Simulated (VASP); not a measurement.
# K4Cl5 in VASP: single point with r2SCAN

Aim: the single point of K4Cl5 with r2SCAN.

All numbers are computed with VASP 6.6.1; they aren't measurements. Logs are shortened: lines on timing, memory, paths and dates and some standing lists are left out, and cuts for length are marked.

## 1. The cell of the first run

The cell holds a slab with vacuum, 9 atoms: a = 4.450 Å, b = 4.450 Å, c = 29.533 Å, α = 90.00°, β = 90.00°, γ = 120.00°.

## 2. Single point, r2SCAN

POSCAR

```
K4Cl5
1.0
    4.4498085198      0.0000000000      0.0000000000
   -2.2249042599      3.8536472201      0.0000000000
    0.0000000000      0.0000000000     29.5330137686
Cl K
5 4
Direct
    0.3333333333      0.6666666667      0.2589459561
    0.0000000000      0.0000000000      0.3776309819
    0.6666666667      0.3333333333      0.4999987180
    0.3333333333      0.6666666667      0.6223663700
    0.0000000000      0.0000000000      0.7410603836
    0.6666666667      0.3333333333      0.3142930164
    0.3333333333      0.6666666667      0.4383655996
    0.0000000000      0.0000000000      0.5616304837
    0.6666666667      0.3333333333      0.6857084906
```

INCAR.step1

```
SYSTEM = K4Cl5
  PREC = Accurate
  ENCUT = 520
  ISMEAR = 0
  SIGMA = 0.05
  LREAL = .False.
  LASPH = .True.
  NELM = 60
  LDIPOL = .True.
  IDIPOL = 3
  DIPOL = 0.5 0.5 0.500
  NBANDS = 46
  GGA = PE
  ALGO = Normal
  EDIFF = 1E-4
  LWAVE = .True.
  LCHARG = .False.
```

INCAR.step2

```
SYSTEM = K4Cl5
  PREC = Accurate
  ENCUT = 520
  EDIFF = 1E-6
  ISMEAR = 0
  SIGMA = 0.05
  LREAL = .False.
  LASPH = .True.
  NELM = 60
  ALGO = Normal
  ISIF = 2
  LWAVE = .False.
  LCHARG = .False.
  LDIPOL = .True.
  IDIPOL = 3
  DIPOL = 0.5 0.5 0.500
  METAGGA = R2SCAN
  LMIXTAU = .True.
  NBANDS = 46
  ISTART = 1
```

KPOINTS

```
Automatic mesh
0
Gamma
  6 6 1
  0 0 0
```

Potentials or basis: VASP PAW PBE potentials, release 64 (Cl, K_sv).

Command:

```bash
> cat potpaw_PBE.64/Cl/POTCAR potpaw_PBE.64/K_sv/POTCAR > POTCAR
> cp INCAR.step1 INCAR
> mpirun -np 1 vasp_std > vasp.out
> cp INCAR.step2 INCAR
> mpirun -np 1 vasp_std > vasp.out
```

OUTCAR:

```text
SYSTEM = K4Cl5
   PREC = Accurate
   ENCUT = 520
   EDIFF = 1E-6
   ISMEAR = 0
   LREAL = .False.
   LASPH = .True.
   NELM = 60
   ISIF = 2
   METAGGA = R2SCAN
   ISTART = 1

 ion  position               nearest neighbor table
   1  0.333  0.667  0.259-   6 3.05   6 3.05   6 3.05
   2  0.000  0.000  0.378-   7 3.13   7 3.13   7 3.13   6 3.18   6 3.18   6 3.18
   3  0.667  0.333  0.500-   8 3.15   8 3.15   8 3.15   7 3.15   7 3.15   7 3.15
   4  0.333  0.667  0.622-   8 3.13   8 3.13   8 3.13   9 3.18   9 3.18   9 3.18
   5  0.000  0.000  0.741-   9 3.05   9 3.05   9 3.05
   6  0.667  0.333  0.314-   1 3.05   1 3.05   1 3.05   2 3.18   2 3.18   2 3.18
   7  0.333  0.667  0.438-   2 3.13   2 3.13   2 3.13   3 3.15   3 3.15   3 3.15
   8  0.000  0.000  0.562-   4 3.13   4 3.13   4 3.13   3 3.15   3 3.15   3 3.15
   9  0.667  0.333  0.686-   5 3.05   5 3.05   5 3.05   4 3.18   4 3.18   4 3.18

  LATTYP: Found a hexagonal cell.
 ALAT       =     4.4498085198
 C/A-ratio  =     6.6369178892

  Lattice vectors:

 A1 = (   4.4498085198,   0.0000000000,   0.0000000000)
 A2 = (  -2.2249042599,   3.8536472201,   0.0000000000)
 A3 = (   0.0000000000,   0.0000000000,  29.5330137686)

Analysis of symmetry for initial positions (statically):
=====================================================================
 Subroutine PRICEL returns:
 Original cell was already a primitive cell.

 Routine SETGRP: Setting up the symmetry group for a
 hexagonal supercell.

 Subroutine GETGRP returns: Found 12 space group operations
 (whereof  6 operations were pure point group operations)
 out of a pool of 24 trial point group operations.

The static configuration has the point symmetry C_3v.
 The point group associated with its full space group is D_3d.

Analysis of symmetry for dynamics (positions and initial velocities):
=====================================================================
 Subroutine PRICEL returns:
 Original cell was already a primitive cell.

 Routine SETGRP: Setting up the symmetry group for a
 hexagonal supercell.

 Subroutine GETGRP returns: Found 12 space group operations
 (whereof  6 operations were pure point group operations)
 out of a pool of 24 trial point group operations.

The dynamic configuration has the point symmetry C_3v.
 The point group associated with its full space group is D_3d.

 Subroutine INISYM returns: Found 12 space group operations
 (whereof  6 operations are pure point group operations),
 and found     1 'primitive' translations

----------------------------------------------------------------------------------------

                                     Primitive cell

  volume of cell :     506.4319

  direct lattice vectors                    reciprocal lattice vectors
     4.449808520  0.000000000  0.000000000     0.224728771  0.129747216  0.000000000
    -2.224904260  3.853647220  0.000000000     0.000000000  0.259494433  0.000000000
     0.000000000  0.000000000 29.533013769     0.000000000  0.000000000  0.033860412

  length of vectors
     4.449808520  4.449808520 29.533013769     0.259494433  0.259494433  0.033860412

  position of ions in fractional coordinates (direct lattice)
     0.333333333  0.666666667  0.258945956
     0.000000000  0.000000000  0.377630982
     0.666666667  0.333333333  0.499998718
     0.333333333  0.666666667  0.622366370
     0.000000000  0.000000000  0.741060384
     0.666666667  0.333333333  0.314293016
     0.333333333  0.666666667  0.438365600
     0.000000000  0.000000000  0.561630484
     0.666666667  0.333333333  0.685708491

  ion indices of the primitive-cell ions
   primitive index   ion index
                 1           1
                 2           2
                 3           3
                 4           4
                 5           5
                 6           6
                 7           7
                 8           8
                 9           9

----------------------------------------------------------------------------------------

 KPOINTS: Automatic mesh

Automatic generation of k-mesh.
 Grid dimensions read from file:
 generate k-points for:    6    6    1

 Generating k-lattice:

  Cartesian coordinates                     Fractional coordinates (reciprocal lattice)
     0.037454795  0.021624536  0.000000000     0.166666667  0.000000000  0.000000000
     0.000000000  0.043249072  0.000000000     0.000000000  0.166666667  0.000000000
     0.000000000  0.000000000  0.033860412     0.000000000  0.000000000  1.000000000

  Length of vectors
     0.043249072  0.043249072  0.033860412

  Shift w.r.t. Gamma in fractional coordinates (k-lattice)
     0.000000000  0.000000000  0.000000000

 Subroutine IBZKPT returns following result:
 ===========================================

 Found      7 irreducible k-points:

 Following reciprocal coordinates:
            Coordinates               Weight
  0.000000  0.000000  0.000000      1.000000
  0.166667  0.000000  0.000000      6.000000
  0.333333  0.000000  0.000000      6.000000
  0.500000  0.000000  0.000000      3.000000
  0.166667  0.166667  0.000000      6.000000
  0.333333  0.166667  0.000000     12.000000
  0.333333  0.333333  0.000000      2.000000
   k-points           NKPTS =      7   k-points in BZ     NKDIM =      7   number of bands    NBANDS=     46
   number of dos      NEDOS =    301   number of ions     NIONS =      9
   total plane-waves  NPLWV = 290304
   dimension x,y,z NGX =    36 NGY =   36 NGZ =  224
   dimension x,y,z NGXF=    72 NGYF=   72 NGZF=  448
   ions per type =               5   4
   NGX,Y,Z   is equivalent  to a cutoff of  13.45, 13.45, 12.61 a.u.
   NGXF,Y,Z  is equivalent  to a cutoff of  26.90, 26.90, 25.22 a.u.
 SYSTEM =  K4Cl5
   PREC   = accura    normal or accurate (medium, high low for compatibility)
   ISTART =      1    job   : 0-new  1-cont  2-samecut
   ICHARG =      0    charge: 1-file 2-atom 10-const
   ISPIN  =      1    spin polarized calculation?
   LNONCOLLINEAR =      F non collinear calculations
   LSORBIT =      F    spin-orbit coupling
   LASPH  =      T    aspherical Exc in radial PAW
   ENCUT  =  520.0 eV  38.22 Ry    6.18 a.u.   8.27  8.27 54.91*2*pi/ulx,y,z
   NELM   =     60;   NELMIN=  2; NELMDL=  0     # of ELM steps
   EDIFF  = 0.1E-05   stopping-criterion for ELM
   LREAL  =      F    real-space projection
   EDIFFG = 0.1E-04   stopping-criterion for IOM
   NSW    =      0    number of steps for IOM
   IBRION =     -1    ionic relax: 0-MD 1-quasi-New 2-CG
   NFREE  =      0    steps in history (QN), initial steepest desc. (CG)
   ISIF   =      2    stress and relaxation
   ISYM   =      2    0-nonsym 1-usesym 2-fastsym
   POTIM  = 0.5000    time-step for ionic-motion
   TEBEG  =    0.0;   TEEND  =   0.0 temperature during run
   PSTRESS=    0.0 pullay stress
   NELECT =      71.0000    total number of electrons
   NUPDOWN=      -1.0000    fix difference up-down
   EMIN   =  10.00;   EMAX   =-10.00  energy-range for DOS
   EFERMI =   0.00;   METHOD = LEGACY
   ISMEAR =     0;   SIGMA  =   0.05  broadening in eV -4-tet -1-fermi 0-gaus
   EFERMI_NEDOS =   21; number of points for ismear=-14 and -15
   IALGO  =     38    algorithm
   IMIX   =      4    mixing-type and parameters
     AMIX     =   0.40;   BMIX     =  1.00
     AMIX_MAG =   1.60;   BMIX_MAG =  1.00
  volume/ion in A,a.u.               =      56.27       379.73
  Fermi-wavevector in a.u.,A,eV,Ry     =   0.850460  1.607137  9.840854  0.723282
  Thomas-Fermi vector in A             =   1.966441
   LORBIT       =      0    0 simple, 1 ext, 2 COOP (PROOUT), +10 PAW based schemes
   METAGGA = R2SCAN    functional components
   LHFCALC =     F    Hartree Fock is set to
   AEXX    =    0.0000 exact exchange contribution
   IVDW    =     0    specifies the selected vdW correction
   LEPSILON=     F    determine dielectric tensor
   LRPA    =     F    only Hartree local field effects (RPA)
 non-spin polarized calculation
 Gauss-broadening in eV      SIGMA  =   0.05
  energy-cutoff  :      520.00
  volume of cell :      506.43
 maximum number of plane-waves:     13687
 NGX is ok and might be reduce to    36

 number of electron      70.9999999 magnetization

 dipolmoment           0.000000      0.000000     -0.000032 electrons x Angstroem

 Free energy of the ion-electron system (eV)
  ---------------------------------------------------
  ext. energy  EPLUGINS =         0.00000000
  ---------------------------------------------------
  free energy    TOTEN  =       -70.36152616 eV

  energy without entropy =      -70.32615473  energy(sigma->0) =      -70.34384045

 E-fermi :  -5.2506     XC(G=0):  -4.6190

 val. band max:       -5.2639868594   @ k =   0.1667   0.0000   0.0000
 cond. band min:      -5.2477513667   @ k =   0.1667   0.0000   0.0000
 fundamental gap:      0.0162354927
 Fermi energy:        -5.2505500769

 k-point     1 :       0.0000    0.0000    0.0000
  band No.  band energies     occupation
      1     -33.6515      2.00000
      2     -33.6422      2.00000
      3     -33.3437      2.00000
      4     -33.3283      2.00000
      5     -18.2199      2.00000
      6     -18.1547      2.00000
[... 38 lines left out ...]
     45       3.8437      0.00000
     46       3.8437      0.00000

 k-point     2 :       0.1667    0.0000    0.0000
  band No.  band energies     occupation
      1     -33.6497      2.00000
      2     -33.6407      2.00000
      3     -33.3419      2.00000
      4     -33.3265      2.00000
      5     -18.1803      2.00000
      6     -18.1410      2.00000
[... 237 lines left out ...]
 k-point     7 :       0.3333    0.3333    0.0000
  band No.  band energies     occupation
      1     -33.6432      2.00000
      2     -33.6354      2.00000
      3     -33.3357      2.00000
      4     -33.3203      2.00000
      5     -18.1230      2.00000
      6     -18.1037      2.00000
[... 38 lines left out ...]
     45       5.2579      0.00000
     46       5.2839      0.00000

------------------------ aborting loop because EDIFF is reached ----------------------------------------

 vacuum level on the upper side and lower side of the slab       (xc-potential included)        -0.006        -0.005

  FORCE on cell =-STRESS in cart. coord.  units (eV):
  Direction    XX          YY          ZZ          XY          YZ          ZX
  --------------------------------------------------------------------------------------
  -------------------------------------------------------------------------------------
  Total        0.4854068      0.4854068     -0.0201342      0.0000000     -0.0000000      0.0000000
  in kB        1.5356611      1.5356611     -0.0636978      0.0000000     -0.0000000      0.0000000
  external PRESSURE =       1.0025415 kB  Pullay stress =       0.0000000 kB

 VOLUME and BASIS-vectors are now :
 -----------------------------------------------------------------------------
  energy-cutoff  :      520.00
  volume of cell :      506.43
      direct lattice vectors                 reciprocal lattice vectors
     4.449808520  0.000000000  0.000000000     0.224728771  0.129747216  0.000000000
    -2.224904260  3.853647220  0.000000000     0.000000000  0.259494433  0.000000000
     0.000000000  0.000000000 29.533013769     0.000000000  0.000000000  0.033860412

 POSITION                                       TOTAL-FORCE (eV/Angst)
 -----------------------------------------------------------------------------------
     -0.00000      2.56910      7.64745         0.000000     -0.000000     -0.007981
      0.00000      0.00000     11.15258        -0.000000      0.000000      0.001453
      2.22490      1.28455     14.76647        -0.000000      0.000000     -0.000000
     -0.00000      2.56910     18.38035         0.000000     -0.000000     -0.001453
      0.00000      0.00000     21.88575        -0.000000      0.000000      0.007981
      2.22490      1.28455      9.28202         0.000000     -0.000000     -0.000674
     -0.00000      2.56910     12.94626        -0.000000      0.000000      0.002367
      0.00000      0.00000     16.58664         0.000000      0.000000     -0.002367
      2.22490      1.28455     20.25104        -0.000000      0.000000      0.000674
 -----------------------------------------------------------------------------------
    total drift:                               -0.000000     -0.000000     -0.010708

  FREE ENERGIE OF THE ION-ELECTRON SYSTEM (eV)
  ---------------------------------------------------
  free  energy   TOTEN  =       -70.3615261568 eV

  energy  without entropy=      -70.3261547333  energy(sigma->0) =      -70.34384045

 vacuum level on the upper side and lower side of the slab         3.634         3.634
```

It took 16 min on 1 thread of Intel Xeon Platinum 8488C (Sapphire Rapids), shared host; peak memory 0.74 GiB.

What came out:

```
Free energy            : -70.3615 eV
Largest force          : 0.008 eV/Å
Band gap on the k mesh : zero (an odd number of electrons rules out a gap without spin polarisation)
```

Forces on the atoms (eV/Å):
```
Cl   0.000  0.000 -0.008
Cl   0.000  0.000  0.001
Cl   0.000  0.000  0.000
Cl   0.000  0.000 -0.001
Cl   0.000  0.000  0.008
K    0.000  0.000 -0.001
K    0.000  0.000  0.002
K    0.000  0.000 -0.002
K    0.000  0.000  0.001
```

Levels at points of the mesh, in eV from the Fermi level:
| k point | band 33 | band 34 | band 35 | band 36 | band 37 | band 38 | band 39 | band 40 |
| --- | --- | --- | --- | --- | --- | --- | --- | --- |
| (0.00, 0.00, 0.00) | 0.03 | 0.03 | 0.04 | 0.04 | 6.02 | 6.75 | 7.50 | 8.15 |
| (0.50, 0.00, 0.00) | -0.08 | -0.08 | -0.07 | -0.07 | 7.16 | 7.75 | 8.08 | 8.80 |

Caveat: the PAW data sets were made with another functional, which shifts forces and pressure a little; an odd number of electrons without spin polarisation forces a metal; a magnetic or distorted state may lie lower.
